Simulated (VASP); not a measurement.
# WSe2 in VASP: further runs

The runs below take WSe2 through single point, with PBE+D3(BJ).

Program: VASP 6.6.1. These are calculated values, not measurements. Logs are shortened: lines on timing, memory, paths and dates and some standing lists are left out, and cuts for length are marked.

## Step 1: The cell of the first run

The cell holds a slab with vacuum, 3 atoms: a = 3.286 Å, b = 3.286 Å, c = 20.019 Å, α = 90.00°, β = 90.00°, γ = 120.00°.

## Step 2: Single point, PBE+D3(BJ)

File INCAR:

```
PREC = Accurate ; ENCUT = 400
EDIFF = 1E-6 ; ISMEAR = 0
SIGMA = 0.05 ; LREAL = False
LASPH = True ; NELM = 120
ALGO = Normal ; ISIF = 2
LWAVE = False ; LCHARG = False
LDIPOL = True ; IDIPOL = 3
DIPOL = 0.5 0.5 0.284 ; GGA = PE
IVDW = 12 ; NBANDS = 20
GGA_COMPAT = False ; NELMDL = -8
```

File KPOINTS:

```
Automatic mesh
0
Gamma
  9 9 1
```

File POSCAR:

```
WSe2
1.0
    3.2857532504      0.0000000000      0.0000000000
   -1.6428766252      2.8455457854      0.0000000000
    0.0000000000      0.0000000000     20.0187095360
W Se
1 2
Direct
    0.0000000000      0.0000000000      0.2839521078
    0.3333333333      0.6666666667      0.3680911361
    0.3333333333      0.6666666667      0.1998130795
```

Potentials or basis: VASP PAW PBE potentials, release 64 (W_sv, Se).

On the command line:

```
$ cat potpaw_PBE.64/W_sv/POTCAR potpaw_PBE.64/Se/POTCAR > POTCAR
$ mpirun -np 1 vasp_std > vasp.out
```

OUTCAR:

```text
PREC = Accurate
   ENCUT = 400
   EDIFF = 1E-6
   ISMEAR = 0
   LREAL = False
   LASPH = True
   NELM = 120
   ISIF = 2
   GGA = PE
   IVDW = 12
   NELMDL = -8
 IVDW          = 12

 ion  position               nearest neighbor table
   1  0.000  0.000  0.284-   2 2.54   3 2.54   2 2.54   3 2.54   2 2.54   3 2.54
   2  0.333  0.667  0.368-   1 2.54   1 2.54   1 2.54
   3  0.333  0.667  0.200-   1 2.54   1 2.54   1 2.54

  LATTYP: Found a hexagonal cell.
 ALAT       =     3.2857532504
 C/A-ratio  =     6.0925784776

  Lattice vectors:

 A1 = (   3.2857532504,   0.0000000000,   0.0000000000)
 A2 = (  -1.6428766252,   2.8455457854,   0.0000000000)
 A3 = (   0.0000000000,   0.0000000000,  20.0187095360)

Analysis of symmetry for initial positions (statically):
=====================================================================
 Subroutine PRICEL returns:
 Original cell was already a primitive cell.

 Routine SETGRP: Setting up the symmetry group for a
 hexagonal supercell.

 Subroutine GETGRP returns: Found 12 space group operations
 (whereof  6 operations were pure point group operations)
 out of a pool of 24 trial point group operations.

The static configuration has the point symmetry C_3v.
 The point group associated with its full space group is D_3h.

Analysis of symmetry for dynamics (positions and initial velocities):
=====================================================================
 Subroutine PRICEL returns:
 Original cell was already a primitive cell.

 Routine SETGRP: Setting up the symmetry group for a
 hexagonal supercell.

 Subroutine GETGRP returns: Found 12 space group operations
 (whereof  6 operations were pure point group operations)
 out of a pool of 24 trial point group operations.

The dynamic configuration has the point symmetry C_3v.
 The point group associated with its full space group is D_3h.

 Subroutine INISYM returns: Found 12 space group operations
 (whereof  6 operations are pure point group operations),
 and found     1 'primitive' translations

----------------------------------------------------------------------------------------

                                     Primitive cell

  volume of cell :     187.1702

  direct lattice vectors                    reciprocal lattice vectors
     3.285753250  0.000000000  0.000000000     0.304344217  0.175713216  0.000000000
    -1.642876625  2.845545785  0.000000000     0.000000000  0.351426431  0.000000000
[... 80 lines left out ...]
   ISIF   =      2    stress and relaxation
   ISYM   =      2    0-nonsym 1-usesym 2-fastsym
   POTIM  = 0.5000    time-step for ionic-motion
   TEBEG  =    0.0;   TEEND  =   0.0 temperature during run
   PSTRESS=    0.0 pullay stress
   NELECT =      26.0000    total number of electrons
   NUPDOWN=      -1.0000    fix difference up-down
   EMIN   =  10.00;   EMAX   =-10.00  energy-range for DOS
   EFERMI =   0.00;   METHOD = LEGACY
   ISMEAR =     0;   SIGMA  =   0.05  broadening in eV -4-tet -1-fermi 0-gaus
   EFERMI_NEDOS =   21; number of points for ismear=-14 and -15
   IALGO  =     38    algorithm
   IMIX   =      4    mixing-type and parameters
     AMIX     =   0.40;   BMIX     =  1.00
     AMIX_MAG =   1.60;   BMIX_MAG =  1.00
  volume/ion in A,a.u.               =      62.39       421.03
  Fermi-wavevector in a.u.,A,eV,Ry     =   0.847853  1.602209  9.780605  0.718854
  Thomas-Fermi vector in A             =   1.963424
   LORBIT       =      0    0 simple, 1 ext, 2 COOP (PROOUT), +10 PAW based schemes
   GGA     = PE    functional components
   LHFCALC =     F    Hartree Fock is set to
   AEXX    =    0.0000 exact exchange contribution
   IVDW    =    12    specifies the selected vdW correction
   LEPSILON=     F    determine dielectric tensor
   LRPA    =     F    only Hartree local field effects (RPA)
 non-spin polarized calculation
 Gauss-broadening in eV      SIGMA  =   0.05
  energy-cutoff  :      400.00
  volume of cell :      187.17
 maximum number of plane-waves:      3449
 NGX is ok and might be reduce to    24
   NGX = 11   NGY = 11   NGZ = 65

 dipolmoment           0.000000      0.000000      0.000028 electrons x Angstroem

 number of electron      25.9999997 magnetization

 dipolmoment           0.000000      0.000000     -0.000001 electrons x Angstroem

 Free energy of the ion-electron system (eV)
  ---------------------------------------------------
  ext. energy  EPLUGINS =         0.00000000
  ---------------------------------------------------
  free energy    TOTEN  =       -21.61085466 eV

  energy without entropy =      -21.61085466  energy(sigma->0) =      -21.61085466

 E-fermi :  -1.0965     XC(G=0):  -4.0218

 val. band max:       -1.4780919400   @ k =   0.3333   0.3333   0.0000
 cond. band min:       0.1896826869   @ k =   0.3333   0.3333   0.0000
 fundamental gap:      1.6677746269
 Fermi energy:        -1.0964653239

 k-point     1 :       0.0000    0.0000    0.0000
  band No.  band energies     occupation
      1     -75.5184      2.00000
      2     -39.7625      2.00000
      3     -39.6292      2.00000
      4     -39.6292      2.00000
      5     -16.2876      2.00000
      6     -15.0440      2.00000
[... 265 lines left out ...]
     19       4.9991      0.00000
     20       7.1612      0.00000

------------------------ aborting loop because EDIFF is reached ----------------------------------------

 vacuum level on the upper side and lower side of the slab       (xc-potential included)        -0.108        -0.109

 Edisp (eV)   -1.01309

 E8    (eV) :    -0.4807

  FORCE on cell =-STRESS in cart. coord.  units (eV):
  Direction    XX          YY          ZZ          XY          YZ          ZX
  --------------------------------------------------------------------------------------
  -------------------------------------------------------------------------------------
  Total       0.08465     0.08465     0.14240     0.00000     0.00000     0.00000
  in kB       0.72463     0.72463     1.21892     0.00000     0.00000     0.00000
  external pressure =        0.89 kB  Pullay stress =        0.00 kB

 VOLUME and BASIS-vectors are now :
 -----------------------------------------------------------------------------
  energy-cutoff  :      400.00
  volume of cell :      187.17
      direct lattice vectors                 reciprocal lattice vectors
     3.285753250  0.000000000  0.000000000     0.304344217  0.175713216  0.000000000
    -1.642876625  2.845545785  0.000000000     0.000000000  0.351426431  0.000000000
     0.000000000  0.000000000 20.018709536     0.000000000  0.000000000  0.049953270

 POSITION                                       TOTAL-FORCE (eV/Angst)
 -----------------------------------------------------------------------------------
      0.00000      0.00000      5.68435         0.000000      0.000000     -0.000000
     -0.00000      1.89703      7.36871        -0.000000     -0.000000      0.052127
     -0.00000      1.89703      4.00000         0.000000     -0.000000     -0.052127
 -----------------------------------------------------------------------------------
    total drift:                                0.000000     -0.000000     -0.000017

  FREE ENERGIE OF THE ION-ELECTRON SYSTEM (eV)
  ---------------------------------------------------
  free  energy   TOTEN  =       -22.6239444830 eV

  energy  without entropy=      -22.6239444830  energy(sigma->0) =      -22.62394448

 vacuum level on the upper side and lower side of the slab         3.514         3.513
```

stdout:

```text
POSCAR found type information on POSCAR W Se
 POSCAR found :  2 types and       3 ions
 scaLAPACK will be used
 LDA part: xc-table for (Slater+PW92), standard interpolation
 POSCAR, INCAR and KPOINTS ok, starting setup
 FFT: planning ... GRIDC
 FFT: planning ... GRID_SOFT
 FFT: planning ... GRID
 WAVECAR not read
 entering main loop
```

Run time: 1.7 min. Hardware: 1 thread of Intel Xeon 8481C, shared host; peak memory 0.27 GiB.

Results:

```yaml
Free_energy: -22.6239 eV
Largest_force: 0.052 eV/Å
Band_gap_on_the_k_mesh: 1.67 eV
Dispersion_energy_per_atom: -0.338 eV
```

Forces on the atoms (eV/Å):
```
W    0.000  0.000  0.000
Se   0.000  0.000  0.052
Se   0.000  0.000 -0.052
```

Caveat: spin-orbit coupling is left out, which moves the levels of the heavy elements.

## Step 3: Single point, PBE+D3(BJ)

This run uses another cell than the first one.

File INCAR:

```
PREC     = Accurate       # precision mode
ENCUT    = 400            # plane-wave cutoff, eV
EDIFF    = 1E-6           # SCF threshold, eV
ISMEAR   = 0              # smearing method
SIGMA    = 0.1            # smearing width, eV
LREAL    = False          # projectors in reciprocal space
LASPH    = True           # aspherical terms in the spheres
NELM     = 120            # most SCF steps
ALGO     = Normal         # electronic algorithm
ISIF     = 2              # what is computed and relaxed
LWAVE    = False          # write WAVECAR
LCHARG   = True           # write CHGCAR
LDIPOL   = True         
IDIPOL   = 3            
DIPOL    = 0.5 0.5 0.500
GGA      = PE             # functional
IVDW     = 12             # dispersion correction
LELF     = True           # ELF
LVHAR    = True         
LVACPOTAV= True         
NBANDS   = 20             # bands
GGA_COMPAT= False        
NELMDL   = -8
```

File KPOINTS:

```
Automatic mesh
0
Gamma
  6 6 1
```

File POSCAR:

```
WSe2
1.0
    3.2857530705      0.0000000000      0.0000000000
   -1.6428765352      2.8455456296      0.0000000000
    0.0000000000      0.0000000000     32.0000000000
W Se
1 2
Direct
    0.0000000000      0.0000000000      0.5000000000
    0.3333333333      0.6666666667      0.5526360829
    0.3333333333      0.6666666667      0.4473639171
```

Potentials or basis: VASP PAW PBE potentials, release 64 (W_sv, Se).

On the command line:

```
$ cat potpaw_PBE.64/W_sv/POTCAR potpaw_PBE.64/Se/POTCAR > POTCAR
$ mpirun -np 1 vasp_std > vasp.out
```

Wall time 67 s (1 thread of Intel Xeon 8481C, shared host); peak memory 0.34 GiB.

The run converged. Its results:

```yaml
Free_energy: -22.6201 eV
Largest_force: 0.054 eV/Å
Band_gap_on_the_k_mesh: 1.65 eV (least direct gap 1.67 eV)
Dispersion_energy_per_atom: -0.337 eV
```

Forces on the atoms (eV/Å):
```
W    0.000  0.000  0.000
Se   0.000  0.000  0.054
Se   0.000  0.000 -0.054
```

Levels at points of the mesh, in eV from the valence-band top:
```csv
k point,band 10,band 11,band 12,band 13,band 14,band 15,band 16,band 17
"(0.00, 0.00, 0.00)",-2.26,-1.17,-1.17,-0.42,2.99,2.99,3.15,3.15
"(0.50, 0.00, 0.00)",-2.96,-2.20,-1.02,-0.87,2.47,2.80,3.71,4.42
```

Caveat: spin-orbit coupling is left out, which moves the levels of the heavy elements.
